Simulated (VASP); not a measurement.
# Sb in VASP: notebook, part 2 of 2

VASP 6.6.1. Earlier steps stand in the parts before.

**3. Single point, HSE06, non-collinear spin, zero start, spin-orbit coupling**

Input file POSCAR:

```
Sb
1.0
    4.1051830053      0.0000000000      0.0000000000
   -2.0525915027      3.5551927698      0.0000000000
    0.0000000000      0.0000000000     26.8552477996
Sb
2
Direct
    0.3333333333      0.6666666667      0.3149797942
    0.6666666667      0.3333333333      0.3749272228
```

Input file INCAR.step1:

```
SYSTEM = Sb
PREC = Accurate
ENCUT = 520
EDIFF = 1E-5
ISMEAR = 0
SIGMA = 0.01
LREAL = .False.
LASPH = .True.
NELM = 150
ALGO = Normal
ISIF = 2
LWAVE = .True.
LCHARG = .False.
MAGMOM = 0 0 0 0 0 0
LORBIT = 11
LSORBIT = .True.
GGA_COMPAT = .False.
LORBMOM = .True.
LDIPOL = .True.
IDIPOL = 3
DIPOL = 0.5 0.5 0.345
NBANDS = 22
GGA = PE
KPAR = 2
```

Input file INCAR.step2:

```
SYSTEM = Sb
PREC = Accurate
ENCUT = 520
EDIFF = 1E-6
ISMEAR = 0
SIGMA = 0.01
LREAL = .False.
LASPH = .True.
NELM = 150
ALGO = Normal
ISIF = 2
LWAVE = .False.
LCHARG = .False.
MAGMOM = 0 0 0 0 0 0
LORBIT = 11
LSORBIT = .True.
GGA_COMPAT = .False.
LORBMOM = .True.
LDIPOL = .True.
IDIPOL = 3
DIPOL = 0.5 0.5 0.345
GGA = PE
LHFCALC = .True.
HFSCREEN = 0.2079
PRECFOCK = Normal
NBANDS = 22
ISTART = 1
KPAR = 2
```

Input file KPOINTS:

```
Automatic mesh
0
Gamma
  6 6 1
  0 0 0
```

Potentials or basis: VASP PAW PBE potentials, release 64 (Sb).

On the command line:

```bash
$ cat potpaw_PBE.64/Sb/POTCAR > POTCAR
$ cp INCAR.step1 INCAR
$ mpirun -np 2 vasp_ncl > vasp.out
$ cp INCAR.step2 INCAR
$ mpirun -np 2 vasp_ncl > vasp.out
```

OUTCAR:

```text
SYSTEM = Sb
   PREC = Accurate
   ENCUT = 520
   EDIFF = 1E-6
   ISMEAR = 0
   LREAL = .False.
   LASPH = .True.
   NELM = 150
   ISIF = 2
   LORBIT = 11
   LSORBIT = .True.
   GGA = PE
   LHFCALC = .True.
   HFSCREEN = 0.2079
   PRECFOCK = Normal
   ISTART = 1

 ion  position               nearest neighbor table
   1  0.333  0.667  0.315-   2 2.87   2 2.87   2 2.87
   2  0.667  0.333  0.375-   1 2.87   1 2.87   1 2.87

  LATTYP: Found a hexagonal cell.
 ALAT       =     4.1051830053
 C/A-ratio  =     6.5417906498

  Lattice vectors:

 A1 = (   4.1051830053,   0.0000000000,   0.0000000000)
 A2 = (  -2.0525915027,   3.5551927698,   0.0000000000)
 A3 = (   0.0000000000,   0.0000000000,  26.8552477996)

Analysis of symmetry for initial positions (statically):
=====================================================================
 Subroutine PRICEL returns:
 Original cell was already a primitive cell.

 Routine SETGRP: Setting up the symmetry group for a
 hexagonal supercell.

 Subroutine GETGRP returns: Found 12 space group operations
 (whereof  6 operations were pure point group operations)
 out of a pool of 24 trial point group operations.

The static configuration has the point symmetry C_3v.
 The point group associated with its full space group is D_3d.

Analysis of symmetry for dynamics (positions and initial velocities):
=====================================================================
 Subroutine PRICEL returns:
 Original cell was already a primitive cell.

 Routine SETGRP: Setting up the symmetry group for a
 hexagonal supercell.

 Subroutine GETGRP returns: Found 12 space group operations
 (whereof  6 operations were pure point group operations)
 out of a pool of 24 trial point group operations.

The dynamic configuration has the point symmetry C_3v.
 The point group associated with its full space group is D_3d.

[... 383 lines left out ...]
 ----------------------------------------
           -0.000  -0.000  -0.000

 orbital moment (y)

 # of ion     p       d       tot
 ----------------------------------------
  1         0.000   0.000   0.000
  2        -0.000  -0.000  -0.000
 ----------------------------------------
            0.000  -0.000   0.000

 orbital moment (z)

 # of ion     p       d       tot
 ----------------------------------------
  1        -0.000  -0.000  -0.000
  2        -0.000  -0.000  -0.000
 ----------------------------------------
           -0.000  -0.000  -0.000

 Spin-Orbit-Coupling matrix elements

 Ion:    1  E_soc:     -0.1180559
 l=   1
     0.0000000    -0.0200393    -0.0186156
    -0.0200393     0.0000000    -0.0200393
    -0.0186156    -0.0200393     0.0000000
 l=   2
     0.0000000    -0.0000252     0.0000000    -0.0000252    -0.0001128
    -0.0000252     0.0000000    -0.0000620     0.0000039    -0.0000252
     0.0000000    -0.0000620     0.0000000    -0.0000620     0.0000000
    -0.0000252     0.0000039    -0.0000620     0.0000000    -0.0000252
    -0.0001128    -0.0000252     0.0000000    -0.0000252     0.0000000
 l=   3
     0.0000000     0.0000000     0.0000000     0.0000000     0.0000000     0.0000000     0.0000000
     0.0000000     0.0000000     0.0000000     0.0000000     0.0000000     0.0000000     0.0000000
     0.0000000     0.0000000     0.0000000     0.0000000     0.0000000     0.0000000     0.0000000
     0.0000000     0.0000000     0.0000000     0.0000000     0.0000000     0.0000000     0.0000000
     0.0000000     0.0000000     0.0000000     0.0000000     0.0000000     0.0000000     0.0000000
     0.0000000     0.0000000     0.0000000     0.0000000     0.0000000     0.0000000     0.0000000
     0.0000000     0.0000000     0.0000000     0.0000000     0.0000000     0.0000000     0.0000000

 Ion:    2  E_soc:     -0.1180559
 l=   1
     0.0000000    -0.0200393    -0.0186156
    -0.0200393     0.0000000    -0.0200393
    -0.0186156    -0.0200393     0.0000000
 l=   2
     0.0000000    -0.0000252     0.0000000    -0.0000252    -0.0001128
    -0.0000252     0.0000000    -0.0000620     0.0000039    -0.0000252
     0.0000000    -0.0000620     0.0000000    -0.0000620     0.0000000
    -0.0000252     0.0000039    -0.0000620     0.0000000    -0.0000252
    -0.0001128    -0.0000252     0.0000000    -0.0000252     0.0000000
 l=   3
     0.0000000     0.0000000     0.0000000     0.0000000     0.0000000     0.0000000     0.0000000
     0.0000000     0.0000000     0.0000000     0.0000000     0.0000000     0.0000000     0.0000000
     0.0000000     0.0000000     0.0000000     0.0000000     0.0000000     0.0000000     0.0000000
     0.0000000     0.0000000     0.0000000     0.0000000     0.0000000     0.0000000     0.0000000
     0.0000000     0.0000000     0.0000000     0.0000000     0.0000000     0.0000000     0.0000000
     0.0000000     0.0000000     0.0000000     0.0000000     0.0000000     0.0000000     0.0000000
     0.0000000     0.0000000     0.0000000     0.0000000     0.0000000     0.0000000     0.0000000

 total charge

# of ion       s       p       d       tot
------------------------------------------
    1        1.231   1.328   0.030   2.589
    2        1.231   1.328   0.030   2.589
--------------------------------------------------
tot          2.462   2.655   0.061   5.178

 magnetization (x)

# of ion       s       p       d       tot
------------------------------------------
    1        0.000   0.000  -0.000   0.000
    2        0.000   0.000  -0.000   0.000
--------------------------------------------------
tot          0.000   0.000  -0.000   0.000

 magnetization (y)

# of ion       s       p       d       tot
------------------------------------------
    1        0.000   0.000   0.000   0.000
    2        0.000   0.000   0.000   0.000
--------------------------------------------------
tot          0.000   0.000   0.000   0.000

 magnetization (z)

# of ion       s       p       d       tot
------------------------------------------
    1        0.000   0.000   0.000   0.000
    2        0.000   0.000   0.000   0.000
--------------------------------------------------
tot          0.000   0.000   0.000   0.000
```

OSZICAR.step1:

```text
N       E                     dE             d eps       ncg     rms          rms(c)
DAV:   1     0.599756326864E+02    0.59976E+02   -0.23922E+03   308   0.560E+02
DAV:   2    -0.969127708566E+00   -0.60945E+02   -0.56368E+02   484   0.963E+01
DAV:   3    -0.807147841482E+01   -0.71024E+01   -0.70618E+01   444   0.387E+01
DAV:   4    -0.825053765666E+01   -0.17906E+00   -0.17896E+00   390   0.762E+00
DAV:   5    -0.825702488530E+01   -0.64872E-02   -0.64872E-02   474   0.165E+00    0.354E+00
DAV:   6    -0.822698130259E+01    0.30044E-01   -0.14898E-02   370   0.655E-01    0.219E+00
DAV:   7    -0.821326460170E+01    0.13717E-01   -0.92892E-03   368   0.527E-01    0.129E+00
DAV:   8    -0.820824900426E+01    0.50156E-02   -0.95919E-03   368   0.536E-01    0.846E-02
DAV:   9    -0.820817758222E+01    0.71422E-04   -0.10212E-03   382   0.168E-01    0.313E-02
DAV:  10    -0.820806402760E+01    0.11355E-03   -0.18122E-04   414   0.729E-02    0.181E-02
DAV:  11    -0.820805489275E+01    0.91349E-05   -0.22250E-05   368   0.221E-02
   1 F= -.82080549E+01 E0= -.82080549E+01  d E =-.131990E-19  mag=     0.0000     0.0000    -0.0000
```

It took 33 min on 2 MPI ranks of AMD EPYC 7R13 (Zen 3), shared host; peak memory 1.3 GiB.

What came out:

```yaml
Free_energy: -10.1272 eV
Largest_force: 0.215 eV/Å
Net_moment: 0.00 μB per cell
Valence_electrons_inside_the_program's_atomic_spheres: Sb 2.59
```

Forces in eV/Å, atoms in the order of the input:
```
Sb   0.000  0.000  0.215
Sb   0.000  0.000 -0.215
```

Moments on the atoms (μB; x, y, z):
```
Sb  0.00 0.00 0.00
Sb  0.00 0.00 0.00
```

Caveat: the PAW data sets were made with another functional, which shifts forces and pressure a little.
